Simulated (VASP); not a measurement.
# Ta (R-3m) in VASP: single point with PBEsol

Aim: the single point of Ta with PBEsol.

Everything below comes from runs of VASP 6.6.1. Logs are shortened: lines on timing, memory, paths and dates and some standing lists are left out, and cuts for length are marked.

## (1) The cell of the first run

The structure is trigonal, space group R-3m (No. 166). The conventional cell has a = 2.888 Å, b = 2.888 Å, c = 7.428 Å, α = 90.00°, β = 90.00°, γ = 120.00°. Within 3.8 Å of Ta (site symmetry -3m) lie 12 Ta at 2.89 to 2.98 Å.

## (2) Single point, PBEsol

Contents of INCAR:

```
SYSTEM = Ta
PREC     = Accurate       ! precision mode
ENCUT    = 500            ! plane-wave cutoff, eV
EDIFF    = 1E-6           ! SCF threshold, eV
ISMEAR   = 0              ! smearing method
SIGMA    = 0.1            ! smearing width, eV
LREAL    = .FALSE.        ! projectors in reciprocal space
LASPH    = .TRUE.         ! aspherical terms in the spheres
NELM     = 120            ! most SCF steps
ALGO     = Normal         ! electronic algorithm
ISIF     = 2              ! what is computed and relaxed
LWAVE    = .FALSE.        ! write WAVECAR
LCHARG   = .FALSE.        ! write CHGCAR
GGA      = PS             ! functional
NBANDS   = 12             ! bands
ISYM     = 0            
GGA_COMPAT= .FALSE.
```

Contents of KPOINTS:

```
Automatic mesh
0
G
  12 12 14
  0 0 0
```

Contents of POSCAR:

```
Ta
1.0
    2.8877312819      0.0000000000      0.0000000000
   -1.4438656410      2.5008486494      0.0000000000
    1.4438656410      0.8336162165      2.4758972445
Ta
1
Direct
    0.0000000000      0.0000000000      0.0000000000
```

Potentials or basis: VASP PAW PBE potentials, release 64 (Ta_sv_GW).

Run with:

```sh
> cat potpaw_PBE.64/Ta_sv_GW/POTCAR > POTCAR
> mpirun -np 1 vasp_std > vasp.out
```

OUTCAR:

```text
SYSTEM = Ta
   PREC = Accurate
   ENCUT = 500
   EDIFF = 1E-6
   ISMEAR = 0
   LREAL = .FALSE.
   LASPH = .TRUE.
   NELM = 120
   ISIF = 2
   GGA = PS
   ISYM = 0

 ion  position               nearest neighbor table
   1  0.000  0.000  0.000-

IMPORTANT INFORMATION: All symmetrisations will be switched off!
NOSYMM: (Re-)initialisation of all symmetry stuff for point group C_1.

----------------------------------------------------------------------------------------

                                     Primitive cell

  volume of cell :      17.8804

  direct lattice vectors                    reciprocal lattice vectors
     2.887731282  0.000000000  0.000000000     0.346292609  0.199932131 -0.269262655
    -1.443865641  2.500848649  0.000000000     0.000000000  0.399864262 -0.134631328
     1.443865641  0.833616216  2.475897245     0.000000000  0.000000000  0.403893983

  length of vectors
     2.887731282  2.887731282  2.984917277     0.482072407  0.421920635  0.403893983

  position of ions in fractional coordinates (direct lattice)
     0.000000000  0.000000000  0.000000000

  ion indices of the primitive-cell ions
   primitive index   ion index
                 1           1

----------------------------------------------------------------------------------------

 KPOINTS: Automatic mesh

Automatic generation of k-mesh.
 Grid dimensions read from file:
 generate k-points for:   12   12   14

 Generating k-lattice:

  Cartesian coordinates                     Fractional coordinates (reciprocal lattice)
     0.028857717  0.016661011 -0.022438555     0.083333333  0.000000000  0.000000000
     0.000000000  0.033322022 -0.011219277     0.000000000  0.083333333 -0.000000000
     0.000000000  0.000000000  0.028849570     0.000000000  0.000000000  0.071428571

  Length of vectors
     0.040172701  0.035160053  0.028849570

  Shift w.r.t. Gamma in fractional coordinates (k-lattice)
     0.000000000  0.000000000  0.000000000

 -----------------------------------------------------------------------------
|                                                                             |
|           W    W    AA    RRRRR   N    N  II  N    N   GGGG   !!!           |
|           W    W   A  A   R    R  NN   N  II  NN   N  G    G  !!!           |
|           W    W  A    A  R    R  N N  N  II  N N  N  G       !!!           |
|           W WW W  AAAAAA  RRRRR   N  N N  II  N  N N  G  GGG   !            |
|           WW  WW  A    A  R   R   N   NN  II  N   NN  G    G                |
|           W    W  A    A  R    R  N    N  II  N    N   GGGG   !!!           |
|                                                                             |
|     Your reciprocal lattice and k-lattice belong to different lattice       |
|     classes:                                                                |
|                                                                             |
|        The reciprocal lattice is rhombohedral (trigonal),                   |
|        whereas your k-lattice is base-centered monoclinic.                  |
|                                                                             |
|     Results are often still useful ...                                      |
|                                                                             |
 -----------------------------------------------------------------------------

 WARNING: IBZKPT: internal override: KBLOWUP is changed to .FALSE.
      ... skipping the blow-up phase ...

 Subroutine IBZKPT returns following result:
 ===========================================

 Found   1012 irreducible k-points:

 Following reciprocal coordinates:
            Coordinates               Weight
  0.000000  0.000000  0.000000      1.000000
  0.083333 -0.000000 -0.000000      2.000000
  0.166667  0.000000 -0.000000      2.000000
  0.250000 -0.000000  0.000000      2.000000
  0.333333 -0.000000  0.000000      2.000000
  0.416667 -0.000000  0.000000      2.000000
[... 16 lines left out ...]
  0.250000  0.166667 -0.000000      2.000000
  0.333333  0.166667  0.000000      2.000000
 [... further k-points ...]
   k-points           NKPTS =   1012   k-points in BZ     NKDIM =   1012   number of bands    NBANDS=     12
   number of dos      NEDOS =    301   number of ions     NIONS =      1
   total plane-waves  NPLWV =  13824
   dimension x,y,z NGX =    24 NGY =   24 NGZ =   24
   dimension x,y,z NGXF=    48 NGYF=   48 NGZF=   48
   ions per type =               1
   NGX,Y,Z   is equivalent  to a cutoff of  13.82, 13.82, 13.37 a.u.
   NGXF,Y,Z  is equivalent  to a cutoff of  27.63, 27.63, 26.73 a.u.
 SYSTEM =  Ta
   PREC   = accura    normal or accurate (medium, high low for compatibility)
   ISTART =      0    job   : 0-new  1-cont  2-samecut
   ICHARG =      2    charge: 1-file 2-atom 10-const
   ISPIN  =      1    spin polarized calculation?
   LNONCOLLINEAR =      F non collinear calculations
   LSORBIT =      F    spin-orbit coupling
   LASPH  =      T    aspherical Exc in radial PAW
   ENCUT  =  500.0 eV  36.75 Ry    6.06 a.u.   5.26  5.26  5.44*2*pi/ulx,y,z
   NELM   =    120;   NELMIN=  2; NELMDL= -5     # of ELM steps
   EDIFF  = 0.1E-05   stopping-criterion for ELM
   LREAL  =      F    real-space projection
   EDIFFG = 0.1E-04   stopping-criterion for IOM
   NSW    =      0    number of steps for IOM
   IBRION =     -1    ionic relax: 0-MD 1-quasi-New 2-CG
   NFREE  =      0    steps in history (QN), initial steepest desc. (CG)
   ISIF   =      2    stress and relaxation
   ISYM   =      0    0-nonsym 1-usesym 2-fastsym
   POTIM  = 0.5000    time-step for ionic-motion
   TEBEG  =    0.0;   TEEND  =   0.0 temperature during run
   PSTRESS=    0.0 pullay stress
   NELECT =      13.0000    total number of electrons
   NUPDOWN=      -1.0000    fix difference up-down
   EMIN   =  10.00;   EMAX   =-10.00  energy-range for DOS
   EFERMI =   0.00;   METHOD = LEGACY
   ISMEAR =     0;   SIGMA  =   0.10  broadening in eV -4-tet -1-fermi 0-gaus
   EFERMI_NEDOS =   21; number of points for ismear=-14 and -15
   IALGO  =     38    algorithm
   IMIX   =      4    mixing-type and parameters
     AMIX     =   0.40;   BMIX     =  1.00
     AMIX_MAG =   1.60;   BMIX_MAG =  1.00
  volume/ion in A,a.u.               =      17.88       120.66
  Fermi-wavevector in a.u.,A,eV,Ry     =   1.472076  2.781821 29.483946  2.167009
  Thomas-Fermi vector in A             =   2.587135
   LORBIT       =      0    0 simple, 1 ext, 2 COOP (PROOUT), +10 PAW based schemes
   GGA     = PS    functional components
   LHFCALC =     F    Hartree Fock is set to
   AEXX    =    0.0000 exact exchange contribution
   IVDW    =     0    specifies the selected vdW correction
   LEPSILON=     F    determine dielectric tensor
   LRPA    =     F    only Hartree local field effects (RPA)
 non-spin polarized calculation
 Gauss-broadening in eV      SIGMA  =   0.10
  energy-cutoff  :      500.00
  volume of cell :       17.88
 maximum number of plane-waves:       467
 NGX is ok and might be reduce to    24

 number of electron      13.0000000 magnetization

 Free energy of the ion-electron system (eV)
  ---------------------------------------------------
  ext. energy  EPLUGINS =         0.00000000
  ---------------------------------------------------
  free energy    TOTEN  =       -14.78572625 eV

  energy without entropy =      -14.77966699  energy(sigma->0) =      -14.78269662

 E-fermi :  10.7914     XC(G=0): -13.2002

 val. band max:       10.7910667109   @ k =   0.1667   0.0833   0.3571
 cond. band min:      10.7932927072   @ k =   0.3333  -0.0000   0.2143
 fundamental gap:      0.0022259962
 Fermi energy:        10.7913799240

 k-point     1 :       0.0000    0.0000    0.0000
  band No.  band energies     occupation
      1     -56.6977      2.00000
      2     -22.6676      2.00000
      3     -22.5270      2.00000
      4     -22.5257      2.00000
      5       2.4828      2.00000
      6      10.6535      1.94878
      7      11.4981      0.00000
      8      11.4988      0.00000
      9      14.4758      0.00000
     10      14.4770      0.00000
     11      23.0805      0.00000
     12      27.2931      0.00000

 k-point     2 :       0.0833   -0.0000   -0.0000
  band No.  band energies     occupation
      1     -56.6878      2.00000
      2     -22.7122      2.00000
      3     -22.5996      2.00000
      4     -22.5549      2.00000
      5       2.8755      2.00000
      6      10.5963      1.99420
      7      11.3875      0.00000
      8      11.7341      0.00000
      9      13.9396      0.00000
     10      14.6094      0.00000
     11      23.8918      0.00000
     12      27.1938      0.00000

 k-point     3 :       0.1667    0.0000   -0.0000
  band No.  band energies     occupation
      1     -56.6607      2.00000
      2     -22.8919      2.00000
      3     -22.7305      2.00000
      4     -22.6327      2.00000
      5       3.9589      2.00000
      6       9.8343      2.00000
      7      11.9061      0.00000
      8      12.4334      0.00000
      9      12.7009      0.00000
     10      14.9884      0.00000
     11      25.9923      0.00000
     12      27.0278      0.00000

 k-point     4 :       0.2500   -0.0000    0.0000
  band No.  band energies     occupation
      1     -56.6235      2.00000
      2     -23.1770      2.00000
      3     -22.8498      2.00000
      4     -22.7375      2.00000
      5       5.3724      2.00000
      6       8.8224      2.00000
      7      11.5054      0.00000
      8      13.1102      0.00000
      9      13.5658      0.00000
     10      15.5553      0.00000
     11      27.5951      0.00000
     12      27.9562      0.00000

 k-point     5 :       0.3333   -0.0000    0.0000
  band No.  band energies     occupation
      1     -56.5862      2.00000
      2     -23.4531      2.00000
      3     -22.9587      2.00000
      4     -22.8409      2.00000
      5       6.2696      2.00000
      6       7.9662      2.00000
      7      11.5721      0.00000
      8      14.6856      0.00000
      9      15.0579      0.00000
     10      16.2018      0.00000
     11      25.7422      0.00000
     12      26.6210      0.00000
[... 228 lines left out ...]
      1     -56.6444      2.00000
      2     -23.0946      2.00000
      3     -22.7454      2.00000
      4     -22.6336      2.00000
      5       4.5630      2.00000
      6       9.9534      2.00000
      7      11.3972      0.00000
      8      12.1361      0.00000
      9      13.6579      0.00000
     10      14.8635      0.00000
     11      24.3259      0.00000
     12      27.3655      0.00000

 k-point    22 :       0.1667    0.1667    0.0000
  band No.  band energies     occupation
      1     -56.6121      2.00000
      2     -23.3148      2.00000
      3     -22.8367      2.00000
      4     -22.7600      2.00000
      5       5.8569      2.00000
      6       9.1981      2.00000
      7      10.9423      0.03276
      8      12.3873      0.00000
      9      14.5341      0.00000
     10      15.9397      0.00000
     11      24.7150      0.00000
     12      27.9220      0.00000

 k-point    23 :       0.2500    0.1667   -0.0000
  band No.  band energies     occupation
      1     -56.5798      2.00000
      2     -23.4888      2.00000
      3     -22.9307      2.00000
      4     -22.9169      2.00000
      5       6.8119      2.00000
      6       8.5023      2.00000
      7      10.6795      1.88651
      8      13.3379      0.00000
      9      16.2169      0.00000
     10      16.9540      0.00000
     11      23.5435      0.00000
     12      26.6045      0.00000

 k-point    24 :       0.3333    0.1667    0.0000
  band No.  band energies     occupation
      1     -56.5561      2.00000
      2     -23.5912      2.00000
      3     -23.0545      2.00000
      4     -22.9939      2.00000
      5       6.8616      2.00000
      6       8.0223      2.00000
      7      11.6442      0.00000
      8      14.5088      0.00000
      9      17.1874      0.00000
     10      18.5054      0.00000
     11      21.2125      0.00000
     12      24.8210      0.00000

 [... further k-points ...]

------------------------ aborting loop because EDIFF is reached ----------------------------------------

  FORCE on cell =-STRESS in cart. coord.  units (eV):
  Direction    XX          YY          ZZ          XY          YZ          ZX
  --------------------------------------------------------------------------------------
  -------------------------------------------------------------------------------------
  Total        0.3796343      0.3828289      0.0827258     -0.0027259      0.0144409      0.0250105
  in kB       34.0172550     34.3035018      7.4126690     -0.2442514      1.2939842      2.2410735
  external PRESSURE =      25.2444753 kB  Pullay stress =       0.0000000 kB

 VOLUME and BASIS-vectors are now :
 -----------------------------------------------------------------------------
  energy-cutoff  :      500.00
  volume of cell :       17.88
      direct lattice vectors                 reciprocal lattice vectors
     2.887731282  0.000000000  0.000000000     0.346292609  0.199932131 -0.269262655
    -1.443865641  2.500848649  0.000000000     0.000000000  0.399864262 -0.134631328
     1.443865641  0.833616216  2.475897245     0.000000000  0.000000000  0.403893983

 POSITION                                       TOTAL-FORCE (eV/Angst)
 -----------------------------------------------------------------------------------
      0.00000      0.00000      0.00000        -0.000000     -0.000000      0.000000
 -----------------------------------------------------------------------------------
    total drift:                               -0.000000     -0.000000      0.000000

  FREE ENERGIE OF THE ION-ELECTRON SYSTEM (eV)
  ---------------------------------------------------
  free  energy   TOTEN  =       -14.7857262511 eV

  energy  without entropy=      -14.7796669878  energy(sigma->0) =      -14.78269662
```

Run time: 8 min. Hardware: 1 thread of AMD EPYC, shared host; peak memory 0.31 GiB.

What came out:

```yaml
Free_energy: -14.7857 eV
Pressure: 2.5 GPa
Band_gap_on_the_k_mesh: zero (an odd number of electrons rules out a gap without spin polarisation)
```

Stress tensor (GPa, compression positive):
```
 3.40 -0.02  0.22
-0.02  3.43  0.13
 0.22  0.13  0.74
```

Levels at points of the mesh, in eV from the Fermi level:
| k point | band 4 | band 5 | band 6 | band 7 | band 8 | band 9 |
| --- | --- | --- | --- | --- | --- | --- |
| (0.00, 0.00, 0.00) | -33.32 | -8.31 | -0.14 | 0.71 | 0.71 | 3.68 |
| (0.50, 0.00, 0.00) | -33.73 | -4.65 | -3.57 | 3.25 | 6.04 | 6.85 |
| (0.00, 0.50, 0.00) | -33.52 | -4.77 | -0.31 | 0.58 | 1.08 | 5.78 |
| (0.50, 0.50, 0.00) | -33.52 | -4.77 | -0.31 | 0.58 | 1.08 | 5.78 |
| (0.00, 0.00, 0.50) | -33.44 | -4.91 | 0.37 | 0.37 | 0.45 | 6.01 |
| (0.50, 0.00, 0.50) | -33.52 | -4.77 | -0.31 | 0.58 | 1.08 | 5.78 |
| (0.00, 0.50, 0.50) | -33.73 | -4.65 | -3.57 | 3.25 | 6.04 | 6.85 |
| (0.50, 0.50, 0.50) | -33.73 | -4.65 | -3.57 | 3.25 | 6.04 | 6.85 |

Caveat: the PAW data sets were made with another functional, which shifts forces and pressure a little; spin-orbit coupling is left out, which moves the levels of the heavy elements.
